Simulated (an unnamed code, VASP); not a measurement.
Two plane-wave programs on Na

```xyz
2
Lattice="3.8800 0.0000 0.0000 -1.9400 3.3602 0.0000 0.0000 0.0000 5.9694" Properties=species:S:1:pos:R:3 pbc="T T T"
Na    0.0000    2.2401    1.4923
Na    1.9400    1.1201    4.4770
```

Change from the starting cell: strain +0.030 along x and y, -0.030 along z, atoms carried along.

Alike in both runs: task single point; functional PBEsol; k mesh 12 × 12 × 8; occupations gaussian, width 0.15 eV; no spin polarisation.

|  | VASP | unnamed code |
| --- | --- | --- |
| version | VASP 6.6.1 | unnamed code |
| potentials or method | VASP PAW PBE potentials, release 64 (Na_pv) | scalar-relativistic, plane waves, PAW |
| plane-wave cutoff (eV) | 520 | 420 |
| valence electrons in the cell | 14 | 18 |

The unnamed code gave:

* gap on the k mesh at the Fermi level (eV): none
* pressure (GPa): -0.5
* traceless stress, the component that is largest in VASP (GPa): 0.36

Task: What did VASP give for the same quantities?

Result: gap on the k mesh at the Fermi level (eV): none; pressure (GPa): -0.5; traceless stress, the component that is largest in VASP (GPa): 0.35.

VASP's potentials were made for PBE, not for PBEsol. A gap of «none» marks a metal or a gap that the smearing closes. The functional is the same, so the differences come from potentials, cutoffs and numerics. VASP's potentials hold 14 valence electrons a cell and the unnamed code's 18, so a difference there can come from the potentials and not from the codes.

Cost of the runs:

|  | VASP | unnamed code |
| --- | --- | --- |
| wall time | not given | 6.1 s |
| run on | 1 core | 1 thread |
| processor | Intel Xeon 6975P-C (Granite Rapids) | Arm Neoverse N1 |
| launch command | `mpirun -np 1 vasp_std > vasp.out` | `dft run input.yaml --threads 1 --pin off --max-ram 2560MiB --backend cpu --events-out ev --progress --plain --runs-dir out` |

Each run was timed once on a shared host, so it is rough. A time includes anything else that the run computed. The unnamed code was a development build.
